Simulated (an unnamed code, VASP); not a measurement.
**PbO in VASP and in the unnamed code**

```
Pb O
1.0
     5.79658    0.00000    0.00000
     0.00000    5.40199    0.00000
     0.00000    0.00000    4.67890
Pb O
4 4
Direct
  0.76900 0.51400 0.25000
  0.23100 0.48600 0.75000
  0.76900 0.98600 0.75000
  0.23100 0.01400 0.25000
  0.13200 0.58200 0.25000
  0.86800 0.41800 0.75000
  0.13200 0.91800 0.75000
  0.86800 0.08200 0.25000
```

Alike in both runs: task single point; functional PBE; k mesh 5 × 5 × 6; occupations fermi-dirac, width 0.05 eV; no spin polarisation.

|  | VASP | unnamed code |
| --- | --- | --- |
| version | VASP 6.6.1 | unnamed code |
| potentials or method | VASP PAW PBE potentials, release 64 (Pb_d, O) | unnamed-code PAW |
| plane-wave cutoff (eV) | 520 | 420 |
| valence electrons in the cell | 80 | 80 |

The unnamed code gave:

* gap on the k mesh at the Fermi level (eV): 2.00
* least direct gap on the mesh (eV): 2.20
* pressure (GPa): 6.3
* traceless stress, the component that is largest in VASP (GPa): 5.35
* rms of the force components (eV/Å): 0.654

Estimate VASP's values.

gap on the k mesh at the Fermi level (eV): 2.00; least direct gap on the mesh (eV): 2.19; pressure (GPa): 6.4; traceless stress, the component that is largest in VASP (GPa): 5.53; rms of the force components (eV/Å): 0.672.

Atom by atom the forces differ by 0.024 eV/Å (rms over components).

Neither program's run includes spin-orbit coupling. Noted on the unnamed code's run: odd divisions of the mesh miss points on the zone boundary, where band edges often lie, so the gap on the mesh can be too wide.

Run times:

|  | VASP | unnamed code |
| --- | --- | --- |
| wall time | not given | 4.2 s |
| run on | 1 core | 4 threads |
| processor | Intel Xeon 8259CL | Arm Neoverse V1 |
| launch command | `mpirun -np 1 vasp_std > vasp.out` | `dft run input.yaml --threads 4 --pin off --max-ram 11264MiB --backend cpu --events-out ev --progress --plain --runs-dir out` |

Each time is that of a single run on a shared host, so it is rough. A run may also have computed things that aren't shown. The unnamed code was a development build.
